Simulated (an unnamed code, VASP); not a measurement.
**Two plane-wave programs on TiSi2**

```
Ti Si
1.0
    -1.49188    1.72901    4.24504
     1.49188   -1.72901    4.24504
     1.49188    1.72901   -4.24504
Ti Si
1 2
Direct
  0.00000 0.00000 0.00000
  0.31280 0.31280 0.00000
  0.68720 0.68720 0.00000
```

Alike in both runs: task single point; functional LDA; k mesh 18 × 18 × 18; occupations gaussian, width 0.15 eV; no spin polarisation.

```csv
,VASP,unnamed code
version,VASP 6.6.1,unnamed code
potentials or method,"VASP PAW LDA potentials, release 64 (Ti_sv, Si)","scalar-relativistic, plane waves, PAW"
plane-wave cutoff (eV),520,520
valence electrons in the cell,20,20
```

```tsv
	VASP	unnamed code	unnamed code less VASP
gap on the k mesh at the Fermi level (eV)	none	none	-
pressure (GPa)	-8.5	-8.7	-0.14
traceless stress, the component that is largest in VASP (GPa)	-3.54	-3.53	+0.006
rms of the force components (eV/Å)	0.562	0.562	+0.0003
```

The unnamed code warns that its potentials were made for another functional, while VASP's fit it. LDA's correlation is that of Perdew and Zunger in VASP and of Perdew and Wang (1992) in the unnamed code. Atom by atom the forces differ by 0.000 eV/Å (rms over components). A gap of «none» marks a metal or a gap that the smearing closes.

Run times:

- unnamed code: 31 s of wall time on 2 threads of an Arm Neoverse N1, started by `dft run input.yaml --threads 2 --pin off --max-ram 4096MiB --backend cpu --events-out ev --progress --plain --runs-dir out`.

Each run was timed once on a shared host, so it is rough. A time includes anything else that the run computed. The unnamed code was a development build.
